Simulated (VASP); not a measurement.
Crystal: Hf2S.

```xyz
6
Lattice="3.3743 0.0000 0.0000 -1.6871 2.9222 0.0000 0.0000 0.0000 11.7174" Properties=species:S:1:pos:R:3 pbc="T T T"
Hf    1.7113    0.9979   10.5439
Hf   -0.1939    1.9437    4.6159
Hf    1.9026    1.1383    6.9243
Hf   -0.0566    1.9613    1.2009
S    -0.2331   -0.4656    8.7743
S     0.0437   -0.1705    3.0954
```

```yaml
Program: VASP 6.6.1
Task: relaxation of cell and atoms
Functional: PBEsol
Potentials_or_basis: VASP PAW PBE potentials, release 64 (Hf_pv, S)
Cutoff: 600 eV
k_mesh: 6 × 6 × 2
Occupations: gaussian, width 0.1 eV
Spin: no spin polarisation
```

At the start: pressure 4.1 GPa; volume 19.26 Å³/atom.

Q: How do energy, volume and symmetry change on relaxing?

A: Over 33 steps the energy falls by 355.1 meV/atom and the volume is 18.79 Å³/atom (-2.4 %); space group P1 (No. 1, to 0.1 Å) before, P6_3/mmc (No. 194, to 0.1 Å).

Step by step:
| step | energy change (eV) | largest force (eV/Å) | pressure (GPa) | volume (Å³) |
| --- | --- | --- | --- | --- |
| 1 | 0.0000 | 4.4462 | 4.11 | 115.54 |
| 2 | -0.9913 | 1.3037 | -9.84 | 123.79 |
| 3 | -1.0938 | 1.5122 | -7.24 | 121.27 |
| 4 | -1.5624 | 1.3293 | 5.95 | 109.13 |
| 5 | -1.5800 | 1.3206 | 3.50 | 110.86 |
| 6 | -1.8719 | 1.1652 | 1.61 | 111.89 |
| 7 | -1.9099 | 1.1440 | 1.01 | 112.37 |
| 8 | -2.0466 | 0.5962 | -2.14 | 114.62 |
| 9 | -2.0496 | 0.5462 | -2.58 | 114.98 |
| 10 | -2.0705 | 0.4226 | 2.92 | 110.82 |
| 11 | -2.0893 | 0.3972 | 0.58 | 112.47 |
| 12 | -2.1130 | 0.2741 | 0.18 | 112.68 |
| 13 | -2.1164 | 0.2353 | 0.00 | 112.79 |
| 14 | -2.1240 | 0.1221 | -0.09 | 112.84 |
| 15 | -2.1267 | 0.1073 | -0.18 | 112.90 |
| 16 | -2.1283 | 0.0747 | 0.38 | 112.48 |
| 17 | -2.1284 | 0.0765 | 0.35 | 112.51 |
| 18 | -2.1291 | 0.0637 | -0.27 | 112.98 |
| 19 | -2.1292 | 0.0542 | -0.10 | 112.85 |
| 20 | -2.1298 | 0.0395 | -0.02 | 112.79 |
| 21 | -2.1299 | 0.0369 | 0.03 | 112.75 |
| 22 | -2.1302 | 0.0290 | -0.02 | 112.79 |
| 23 | -2.1302 | 0.0377 | -0.07 | 112.82 |
| 24 | -2.1304 | 0.0285 | 0.09 | 112.70 |
| 25 | -2.1304 | 0.0287 | 0.09 | 112.71 |
| 26 | -2.1305 | 0.0130 | -0.09 | 112.84 |
| 27 | -2.1305 | 0.0148 | -0.05 | 112.81 |
| 28 | -2.1305 | 0.0093 | 0.03 | 112.75 |
| 29 | -2.1305 | 0.0090 | 0.04 | 112.75 |
| 30 | -2.1305 | 0.0051 | -0.03 | 112.79 |
| 31 | -2.1305 | 0.0053 | -0.03 | 112.78 |
| 32 | -2.1305 | 0.0057 | -0.02 | 112.78 |
| 33 | -2.1305 | 0.0044 | 0.02 | 112.75 |

Final structure:
```
Hf S
1.0
     3.34679   -0.00052    0.00127
    -1.67300    2.89807   -0.00099
    -0.00457    0.00180   11.62584
Hf S
4 2
Direct
  0.64441 0.30842 0.89840
  0.31081 0.64146 0.39842
  0.64438 0.30842 0.60168
  0.31080 0.64138 0.10166
  0.97770 0.97527 0.75004
  0.97736 0.97471 0.25002
```

Caveat: the PAW data sets were made with another functional, which shifts forces and pressure a little.

Time and hardware: the PBEsol cell relaxation behind this (6 atoms in its input) took 33 min on one MPI rank of AMD EPYC 9R45 (Zen 5). The command was `mpirun -np 1 vasp_std > vasp.out`. The host was shared with other jobs.
